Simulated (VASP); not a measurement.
ScAl3: single point with LDA

Crystal: ScAl3.

```xyz
4
Lattice="-1.9767 1.9767 4.3316 1.9767 -1.9767 4.3316 1.9767 1.9767 -4.3316" Properties=species:S:1:pos:R:3 pbc="T T T"
Sc    0.0000    0.0000    0.0000
Al    0.0000    1.9767    2.1658
Al    1.9767    0.0000    2.1658
Al    0.0000    0.0000    4.3316
```

* Program: VASP 6.6.1
* Task: single point
* Functional: LDA
* Potentials or basis: VASP PAW LDA potentials, release 64 (Sc_sv, Al)
* Cutoff: 520 eV
* k mesh: 14 × 14 × 14
* Occupations: gaussian, width 0.1 eV
* Spin: no spin polarisation

```json
{"Pressure": "0.1 GPa", "Band gap on the k mesh": "zero (bands 10 and 11 overlap by 2.15 eV)"}
```

Levels at points of the mesh, in eV from the Fermi level:
```csv
k point,band 8,band 9,band 10,band 11,band 12,band 13
"(0.00, 0.00, 0.00)",-1.05,-1.05,-0.96,1.69,1.73,1.73
"(0.50, 0.00, 0.00)",-2.72,-0.74,0.34,1.15,1.93,2.82
"(0.50, 0.50, 0.00)",-3.48,-2.37,-1.88,-0.53,2.66,2.91
"(0.50, 0.50, 0.50)",-0.93,-0.93,0.22,1.50,1.50,1.96
```

It took 14 min on 1 thread of Oxide Virtual Turin-like Processor, with other jobs on the host, peak memory 0.37 GiB.
